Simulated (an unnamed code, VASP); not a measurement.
## One calculation of Cs3S, two programs

The input INCAR:

```
SYSTEM = Cs3S
PREC = Accurate ; ENCUT = 600
EDIFF = 1E-7 ; ISMEAR = 0
SIGMA = 0.1 ; LREAL = .False.
LASPH = .True. ; NELM = 80
ALGO = Normal ; ISIF = 3
LWAVE = .False. ; LCHARG = .False.
GGA = PE ; IBRION = 2
NSW = 100 ; EDIFFG = -0.01
```

Contents of KPOINTS:

```
Automatic mesh
0
Gamma
  10 10 10
  0 0 0
```

The input POSCAR:

```
Cs3S
1.0
    5.3583840840      0.0000000000      0.0000000000
    0.0000000000      5.3583840840      0.0000000000
    0.0000000000      0.0000000000      5.3583840840
Cs S
3 1
Direct
    0.0000000000      0.5000000000      0.5000000000
    0.5000000000      0.0000000000      0.5000000000
    0.5000000000      0.5000000000      0.0000000000
    0.0000000000      0.0000000000      0.0000000000
```

Input for the unnamed code:

```yaml
crystal:
  lattice:
    - [5.358384084, 0.0, 0.0]
    - [0.0, 5.358384084, 0.0]
    - [0.0, 0.0, 5.358384084]
  atoms:
    - { symbol: Cs, position: [0.0, 0.5, 0.5] }
    - { symbol: Cs, position: [0.5, 0.0, 0.5] }
    - { symbol: Cs, position: [0.5, 0.5, 0.0] }
    - { symbol: S, position: [0.0, 0.0, 0.0] }
basis:
  ecutwfc: 420
kpoints:
  mp_grid: { grid: [10, 10, 10] }
hamiltonian:
  xc: pbe
scf:
  occupations: { method: gaussian, width: 0.1 }
output:
  forces: true
  stress: true
  eigenvalues: true
relax:
  adjacent_minimum: "off"
  f_tol: 0.01
  max_steps: 80
  cell: { stress_tol: 0.05 }
```

Alike in both runs: task relaxation of cell and atoms; functional PBE; k mesh 10 × 10 × 10; occupations gaussian, width 0.1 eV; no spin polarisation.

|  | VASP | unnamed code |
| --- | --- | --- |
| version | VASP 6.6.1 | unnamed code |
| potentials or method | VASP PAW PBE potentials, release 64 (Cs_sv, S) | scalar-relativistic, plane waves, PAW |
| plane-wave cutoff (eV) | 600 | 420 |
| valence electrons in the cell | 33 | 33 |

The unnamed code gave:

* gap on the k mesh at the Fermi level, each at its own relaxed structure (eV): none
* relaxed volume (Å³/atom): 45.83
* relaxed length of the cell vector where the two differ most in proportion (Å): 5.681

**Question.** What did VASP give for the same quantities?

**Answer.** gap on the k mesh at the Fermi level, each at its own relaxed structure (eV): none; relaxed volume (Å³/atom): 46.19; relaxed length of the cell vector where the two differ most in proportion (Å): 5.695.

A gap of «none» marks a metal or a gap that the smearing closes.

Spin-orbit coupling is off throughout. Noted on VASP's run: the volume moved by over 15 %.

Cost of the runs:

|  | unnamed code | VASP |
| --- | --- | --- |
| wall time | 71 s | not given |
| run on | 1 thread | 1 core |
| processor | Arm Neoverse V2 | Intel Xeon Platinum 8259CL (Skylake/Cascade Lake) |
| launch command | `dft run input.yaml --threads 1 --pin off --max-ram 2560MiB --backend cpu --events-out ev --progress --plain --runs-dir out` | `mpirun -np 1 vasp_std > vasp.out` |

Each run was timed once on a shared host, so it is rough. The unnamed code's time covers its whole relaxation, of 5 steps. The unnamed code was a development build.
